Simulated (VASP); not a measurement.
Write the native input for VASP 6.6.1 that does the following.

```yaml
Task: single point
Functional: PBE
Dispersion: D3(BJ)
Potentials_or_basis: VASP PAW PBE potentials, release 64 (Mo_sv, Se)
Cutoff: 400 eV
k_mesh: 2 × 2 × 1
Occupations: fermi-dirac, width 0.02 eV
Spin: no spin polarisation
Dipole_correction: no
Further_INCAR_settings: ALGO = Normal; EDIFF = 1e-06; NBANDS = 64; NELMDL = -8
```

The structure of MoSe2 lies in POSCAR:

```
MoSe2
1.0
    6.6400000000      0.0000000000      0.0000000000
   -3.3200000000      5.7504090000      0.0000000000
    0.0000000000      0.0000000000     15.1500000000
Mo Se
4 8
Direct
    0.0019264741      0.0060517434      0.1736435644
   -0.0108691453      0.5206412274      0.1609108911
    0.5113141631     -0.0160162521      0.1676303630
    0.5149263805      0.4962081828      0.1739471947
    0.3078338048      0.1460591760      0.2735313531
    0.3468240338      0.1534673447      0.0731155116
    0.2977343571      0.6460410033      0.2726072607
    0.3244523151      0.6286335459      0.0579273927
    0.8340010952      0.1886648411      0.2757689769
    0.8442973836      0.1847694660      0.0645676568
    0.8757478592      0.6891162003      0.2846534653
    0.8147471835      0.6882293068      0.0620990099
```

One way to write it, as run:

INCAR

```
PREC = Accurate
ENCUT = 400
EDIFF = 1E-6
ISMEAR = -1
SIGMA = 0.02
LREAL = False
LASPH = True
NELM = 120
ALGO = Normal
ISIF = 2
LWAVE = False
LCHARG = True
GGA = PE
IVDW = 12
LELF = True
LVHAR = True
NBANDS = 64
GGA_COMPAT = False
NELMDL = -8
```

KPOINTS

```
regular mesh
0
Gamma
  2 2 1
```

Potentials or basis: VASP PAW PBE potentials, release 64 (Mo_sv, Se).

Launch:

```sh
$ cat potpaw_PBE.64/Mo_sv/POTCAR potpaw_PBE.64/Se/POTCAR > POTCAR
$ mpirun -np 1 vasp_std > vasp.out
```

Results of the run:

```json
{
  "Largest force": "3.927 eV/Å",
  "Band gap on the k mesh": "1.25 eV (least direct gap 1.41 eV)",
  "Dispersion energy per atom": "-0.346 eV"
}
```

Caveat: the k points lie up to 0.55 Å⁻¹ apart; the atoms stand as in a frame of molecular dynamics.

Wall time 9.9 min on 1 thread of Intel Xeon 8259CL, on a shared host, peak memory 0.53 GiB.
